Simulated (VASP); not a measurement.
A run of VASP 6.6.1:

Contents of INCAR:

```
SYSTEM = Al2Ga3P5
  PREC = Accurate
  ENCUT = 520
  EDIFF = 1E-6
  ISMEAR = 0
  SIGMA = 0.1
  LREAL = .FALSE.
  LASPH = .TRUE.
  NELM = 80
  ALGO = Normal
  ISIF = 2
  LWAVE = .FALSE.
  LCHARG = .FALSE.
  GGA = PE
  NBANDS = 46
```

File KPOINTS:

```
Automatic mesh
0
G
  6 6 6
  0 0 0
```

Contents of POSCAR:

```
Al2Ga3P5
1.0
   -1.9485293566      1.9485293566     13.7415357479
    1.9485293566     -1.9485293566     13.7415357479
    1.9485293566      1.9485293566    -13.7415357479
Al Ga P
2 3 5
Direct
    0.6999855959      0.6999855959      0.0000000000
    0.3000144041      0.3000144041      0.0000000000
    0.9000272232      0.9000272232      0.0000000000
    0.5000000000      0.5000000000      0.0000000000
    0.0999727768      0.0999727768      0.0000000000
    0.2500000000      0.7500000000      0.5000000000
    0.8497933145      0.3497933145      0.5000000000
    0.4500234031      0.9500234031      0.5000000000
    0.0499765969      0.5499765969      0.5000000000
    0.6502066855      0.1502066855      0.5000000000
```

Potentials or basis: VASP PAW PBE potentials, release 64 (Al, Ga_d, P).

Command:

```sh
$ cat potpaw_PBE.64/Al/POTCAR potpaw_PBE.64/Ga_d/POTCAR potpaw_PBE.64/P/POTCAR > POTCAR
$ mpirun -np 1 vasp_std > vasp.out
```

Hardware: 1 thread of Intel(R) Xeon(R) 6975P-C (Granite Rapids), on a shared host.

**Question.** How long does it take, and how much memory?

**Answer.** Run time: 42 min on 1 thread of Intel(R) Xeon(R) 6975P-C (Granite Rapids) (shared host), peak memory 2 GiB. Counts: scf iterations 14, k points 30.
